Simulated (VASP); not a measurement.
# NaCl (Fm-3m) in VASP: further runs, part 2 of 2

VASP 6.6.1.

**3. Relaxation of cell and atoms, PBE, target pressure 8.9 GPa, at which the enthalpy is minimised**

This run uses another cell than the first one, of 18.51 Å³/atom.

Contents of INCAR:

```
PREC = Accurate
ENCUT = 500
EDIFF = 1E-7
ISMEAR = 0
SIGMA = 0.1
LREAL = F
LASPH = T
NELM = 120
ALGO = Normal
ISIF = 3
LWAVE = F
LCHARG = F
GGA = PE
IBRION = 2
NSW = 80
EDIFFG = -0.05
PSTRESS = 89.0
GGA_COMPAT = F
NELMIN = 4
```

Contents of KPOINTS:

```
Automatic mesh
0
Gamma
  6 6 6
```

Contents of POSCAR:

```
NaCl
1.0
    0.0000000000      2.6452364116      2.6452364116
    2.6452364116      0.0000000000      2.6452364116
    2.6452364116      2.6452364116      0.0000000000
Na Cl
1 1
Direct
    0.0000000000      0.0000000000      0.0000000000
    0.5000000000      0.5000000000      0.5000000000
```

Potentials or basis: VASP PAW PBE potentials, release 64 (Na_pv, Cl).

Launch:

```bash
> cat potpaw_PBE.64/Na_pv/POTCAR potpaw_PBE.64/Cl/POTCAR > POTCAR
> mpirun -np 1 vasp_std > vasp.out
```

OUTCAR:

```text
PREC = Accurate
   ENCUT = 500
   EDIFF = 1E-7
   ISMEAR = 0
   LREAL = F
   LASPH = T
   NELM = 120
   ISIF = 3
   GGA = PE
   IBRION = 2
   NSW = 80
   EDIFFG = -0.05
   PSTRESS = 89.0
   NELMIN = 4

 ion  position               nearest neighbor table
   1  0.000  0.000  0.000-   2 2.65   2 2.65   2 2.65   2 2.65   2 2.65   2 2.65
   2  0.500  0.500  0.500-   1 2.65   1 2.65   1 2.65   1 2.65   1 2.65   1 2.65

  LATTYP: Found a face centered cubic cell.
 ALAT       =     5.2904728232

  Lattice vectors:

 A1 = (   0.0000000000,   2.6452364116,   2.6452364116)
 A2 = (   2.6452364116,   0.0000000000,   2.6452364116)
 A3 = (   2.6452364116,   2.6452364116,   0.0000000000)

Analysis of symmetry for initial positions (statically):
=====================================================================
 Subroutine PRICEL returns:
 Original cell was already a primitive cell.

 Routine SETGRP: Setting up the symmetry group for a
 face centered cubic supercell.

 Subroutine GETGRP returns: Found 48 space group operations
 (whereof 48 operations were pure point group operations)
 out of a pool of 48 trial point group operations.

The static configuration has the point symmetry O_h .

Analysis of symmetry for dynamics (positions and initial velocities):
=====================================================================
 Subroutine PRICEL returns:
 Original cell was already a primitive cell.

 Routine SETGRP: Setting up the symmetry group for a
 face centered cubic supercell.

 Subroutine GETGRP returns: Found 48 space group operations
 (whereof 48 operations were pure point group operations)
 out of a pool of 48 trial point group operations.

The dynamic configuration has the point symmetry O_h .

 Subroutine INISYM returns: Found 48 space group operations
 (whereof 48 operations are pure point group operations),
 and found     1 'primitive' translations

----------------------------------------------------------------------------------------

                                     Primitive cell

  volume of cell :      37.0189

  direct lattice vectors                    reciprocal lattice vectors
     0.000000000  2.645236412  2.645236412    -0.189019022  0.189019022  0.189019022
     2.645236412  0.000000000  2.645236412     0.189019022 -0.189019022  0.189019022
     2.645236412  2.645236412  0.000000000     0.189019022  0.189019022 -0.189019022

  length of vectors
     3.740929209  3.740929209  3.740929209     0.327390550  0.327390550  0.327390550

  position of ions in fractional coordinates (direct lattice)
     0.000000000  0.000000000  0.000000000
     0.500000000  0.500000000  0.500000000

  ion indices of the primitive-cell ions
   primitive index   ion index
                 1           1
                 2           2

----------------------------------------------------------------------------------------

 KPOINTS: Automatic mesh

Automatic generation of k-mesh.
 Grid dimensions read from file:
 generate k-points for:    6    6    6

 Generating k-lattice:

[... 33 lines left out ...]
 -0.333333  0.500000  0.166667     12.000000
   k-points           NKPTS =     16   k-points in BZ     NKDIM =     16   number of bands    NBANDS=     11
   number of dos      NEDOS =    301   number of ions     NIONS =      2
   total plane-waves  NPLWV =  21952
   dimension x,y,z NGX =    28 NGY =   28 NGZ =   28
   dimension x,y,z NGXF=    56 NGYF=   56 NGZF=   56
   ions per type =               1   1
   NGX,Y,Z   is equivalent  to a cutoff of  12.44, 12.44, 12.44 a.u.
   NGXF,Y,Z  is equivalent  to a cutoff of  24.89, 24.89, 24.89 a.u.
 SYSTEM =  unknown system
   PREC   = accura    normal or accurate (medium, high low for compatibility)
   ISTART =      0    job   : 0-new  1-cont  2-samecut
   ICHARG =      2    charge: 1-file 2-atom 10-const
   ISPIN  =      1    spin polarized calculation?
   LNONCOLLINEAR =      F non collinear calculations
   LSORBIT =      F    spin-orbit coupling
   LASPH  =      T    aspherical Exc in radial PAW
   ENCUT  =  500.0 eV  36.75 Ry    6.06 a.u.   6.82  6.82  6.82*2*pi/ulx,y,z
   NELM   =    120;   NELMIN=  4; NELMDL= -5     # of ELM steps
   EDIFF  = 0.1E-06   stopping-criterion for ELM
   LREAL  =      F    real-space projection
   EDIFFG = -.5E-01   stopping-criterion for IOM
   NSW    =     80    number of steps for IOM
   IBRION =      2    ionic relax: 0-MD 1-quasi-New 2-CG
   NFREE  =      1    steps in history (QN), initial steepest desc. (CG)
   ISIF   =      3    stress and relaxation
   ISYM   =      2    0-nonsym 1-usesym 2-fastsym
   POTIM  = 0.5000    time-step for ionic-motion
   TEBEG  =    0.0;   TEEND  =   0.0 temperature during run
   PSTRESS=   89.0 pullay stress
   NELECT =      14.0000    total number of electrons
   NUPDOWN=      -1.0000    fix difference up-down
   EMIN   =  10.00;   EMAX   =-10.00  energy-range for DOS
   EFERMI =   0.00;   METHOD = LEGACY
   ISMEAR =     0;   SIGMA  =   0.10  broadening in eV -4-tet -1-fermi 0-gaus
   EFERMI_NEDOS =   21; number of points for ismear=-14 and -15
   IALGO  =     38    algorithm
   IMIX   =      4    mixing-type and parameters
     AMIX     =   0.40;   BMIX     =  1.00
     AMIX_MAG =   1.60;   BMIX_MAG =  1.00
  volume/ion in A,a.u.               =      18.51       124.91
  Fermi-wavevector in a.u.,A,eV,Ry     =   1.183885  2.237219 19.069719  1.401585
  Thomas-Fermi vector in A             =   2.320111
   LORBIT       =      0    0 simple, 1 ext, 2 COOP (PROOUT), +10 PAW based schemes
   GGA     = PE    functional components
   LHFCALC =     F    Hartree Fock is set to
   AEXX    =    0.0000 exact exchange contribution
   IVDW    =     0    specifies the selected vdW correction
   LEPSILON=     F    determine dielectric tensor
   LRPA    =     F    only Hartree local field effects (RPA)
 conjugate gradient relaxation of ions
 non-spin polarized calculation
 Gauss-broadening in eV      SIGMA  =   0.10
  energy-cutoff  :      500.00
  volume of cell :       37.02
 maximum number of plane-waves:       960
   NGX = 13   NGY = 13   NGZ = 13

 number of electron      13.9999992 magnetization

 Free energy of the ion-electron system (eV)
  ---------------------------------------------------
  ext. energy  EPLUGINS =         0.00000000
  ---------------------------------------------------
  free energy    TOTEN  =        -6.57215962 eV

  energy without entropy =       -6.57215962  energy(sigma->0) =       -6.57215962

 E-fermi :   1.0324     XC(G=0):  -9.0194

 val. band max:        0.5412129123   @ k =   0.0000   0.0000   0.0000
 cond. band min:       6.5003364182   @ k =   0.0000   0.0000   0.0000
 fundamental gap:      5.9591235058
 Fermi energy:         1.0323594713

 k-point     1 :       0.0000    0.0000    0.0000
  band No.  band energies     occupation
      1     -19.9887      2.00000
      2     -19.9887      2.00000
      3     -19.9887      2.00000
      4     -12.6415      2.00000
      5       0.5412      2.00000
      6       0.5412      2.00000
      7       0.5412      2.00000
      8       6.5003      0.00000
      9      11.7925      0.00000
     10      11.7925      0.00000
     11      11.7925      0.00000
[... 197 lines left out ...]
 k-point    16 :      -0.3333    0.5000    0.1667
  band No.  band energies     occupation
      1     -20.0273      2.00000
      2     -20.0135      2.00000
      3     -20.0115      2.00000
      4     -11.9703      2.00000
      5      -1.3987      2.00000
      6      -0.7041      2.00000
      7      -0.4447      2.00000
      8       9.5290      0.00000
      9       9.6339      0.00000
     10      11.9444      0.00000
     11      13.6721      0.00000

------------------------ aborting loop because EDIFF is reached ----------------------------------------

  FORCE on cell =-STRESS in cart. coord.  units (eV):
  Direction    XX          YY          ZZ          XY          YZ          ZX
  --------------------------------------------------------------------------------------
  -------------------------------------------------------------------------------------
  Total        2.0164169      2.0164169      2.0164169     -0.0000000      0.0000000      0.0000000
  in kB       87.2704957     87.2704957     87.2704957     -0.0000000      0.0000000      0.0000000
  external PRESSURE =      -1.7295043 kB  Pullay stress =      89.0000000 kB

 VOLUME and BASIS-vectors are now :
 -----------------------------------------------------------------------------
  energy-cutoff  :      500.00
  volume of cell :       37.02
      direct lattice vectors                 reciprocal lattice vectors
     0.000000000  2.645236412  2.645236412    -0.189019022  0.189019022  0.189019022
     2.645236412  0.000000000  2.645236412     0.189019022 -0.189019022  0.189019022
     2.645236412  2.645236412  0.000000000     0.189019022  0.189019022 -0.189019022

 POSITION                                       TOTAL-FORCE (eV/Angst)
 -----------------------------------------------------------------------------------
      0.00000      0.00000      0.00000        -0.000000     -0.000000     -0.000000
      2.64524      2.64524      2.64524         0.000000      0.000000      0.000000
 -----------------------------------------------------------------------------------
    total drift:                                0.000000      0.000000      0.000000

  FREE ENERGIE OF THE ION-ELECTRON SYSTEM (eV)
  ---------------------------------------------------
  free  energy   TOTEN  =        -6.5721596240 eV

  energy  without entropy=       -6.5721596240  energy(sigma->0) =       -6.57215962

  enthalpy is  TOTEN    =        -4.5157818734 eV   P V=        2.0563777506

 reached required accuracy - stopping structural energy minimisation
```

CONTCAR:

```text
NaCl
   1.00000000000000
     0.0000000000000000    2.6452364116000000    2.6452364116000000
     2.6452364116000000    0.0000000000000000    2.6452364116000000
     2.6452364116000000    2.6452364116000000    0.0000000000000000
  Na              Cl
     1     1
Direct
     0.0000000000000000    0.0000000000000000    0.0000000000000000
     0.5000000000000000    0.5000000000000000    0.5000000000000000

  0.00000000E+00  0.00000000E+00  0.00000000E+00
  0.00000000E+00  0.00000000E+00  0.00000000E+00
```

Wall time 14 s (1 thread of Intel Xeon 8481C, shared host); peak memory 0.14 GiB.

Results:

```
Free energy             : -6.5722 eV
Pressure after relaxing : 8.7 GPa
Band gap on the k mesh  : 5.96 eV
```

Final structure:
```
Na Cl
1.0
     0.00000    2.64524    2.64524
     2.64524    0.00000    2.64524
     2.64524    2.64524    0.00000
Na Cl
1 1
Direct
  0.00000 0.00000 0.00000
  0.50000 0.50000 0.50000
```

Caveat: the relaxation stopped at its first step, so nothing moved; the cell is relaxed towards a set pressure, so the run minimises the enthalpy, not the energy.

**4. Single point, PBE**

This run uses another cell than the first one, of 18.51 Å³/atom.

Contents of INCAR:

```
SYSTEM = NaCl
PREC = Accurate
ENCUT = 500
EDIFF = 1E-6
ISMEAR = 0
SIGMA = 0.1
LREAL = .False.
LASPH = .True.
NELM = 120
ALGO = Normal
ISIF = 2
LWAVE = .False.
LCHARG = .True.
GGA = PE
LELF = .True.
LVHAR = .True.
NBANDS = 14
GGA_COMPAT = .False.
```

Contents of KPOINTS:

```
regular mesh
0
Gamma
  6 6 6
  0 0 0
```

POSCAR is that of step 3.

Launch:

```bash
> cat potpaw_PBE.64/Na_pv/POTCAR potpaw_PBE.64/Cl/POTCAR > POTCAR
> mpirun -np 1 vasp_std > vasp.out
```

It took 4.7 s on 1 thread of Intel Xeon (Emerald Rapids), shared host; peak memory 0.15 GiB.

Results (log left out):

| Property | Result |
| --- | --- |
| Free energy | -6.5722 eV |
| Pressure | 8.8 GPa |
| Band gap on the k mesh | 5.96 eV |

Levels at points of the mesh, in eV from the valence-band top:
| k point | band 4 | band 5 | band 6 | band 7 | band 8 | band 9 | band 10 | band 11 |
| --- | --- | --- | --- | --- | --- | --- | --- | --- |
| (0.00, 0.00, 0.00) | -13.18 | 0.00 | 0.00 | 0.00 | 5.96 | 11.25 | 11.25 | 11.25 |
| (0.50, 0.00, 0.00) | -12.59 | -2.58 | -0.39 | -0.39 | 7.58 | 11.41 | 11.41 | 12.29 |
| (0.50, 0.50, 0.00) | -12.54 | -2.23 | -0.81 | -0.81 | 7.82 | 8.09 | 12.78 | 15.95 |

Caveat: the cell stands under pressure.

**5. Overview**

| task | cell | k mesh | smearing | gap on the mesh (eV) | pressure (GPa) |
| --- | --- | --- | --- | --- | --- |
| single point | a = 3.738 Å, angles 60.0°, 2 atoms | 8 × 8 × 8 | gaussian 0.02 eV | 5.97 | 8.9 |
| relaxation of cell and atoms | relaxed to 8.9 GPa from a = 3.741 Å, angles 60.0°, 2 atoms | 6 × 6 × 6 | gaussian 0.1 eV | 5.96 | 8.7 |
| single point | a = 3.741 Å, angles 60.0°, 2 atoms | 6 × 6 × 6 | gaussian 0.1 eV | 5.96 | 8.8 |

Alike in all rows: level PBE; potentials or basis VASP PAW PBE potentials, release 64 (Na_pv, Cl); no spin polarisation; cutoff (eV) 500.

Caveats: the cell stands under pressure (at least some runs); the relaxation stopped at its first step, so nothing moved (at least some runs); the cell is relaxed towards a set pressure, so the run minimises the enthalpy, not the energy (at least some runs).

Absolute energies hang on the potentials; compare differences alone.
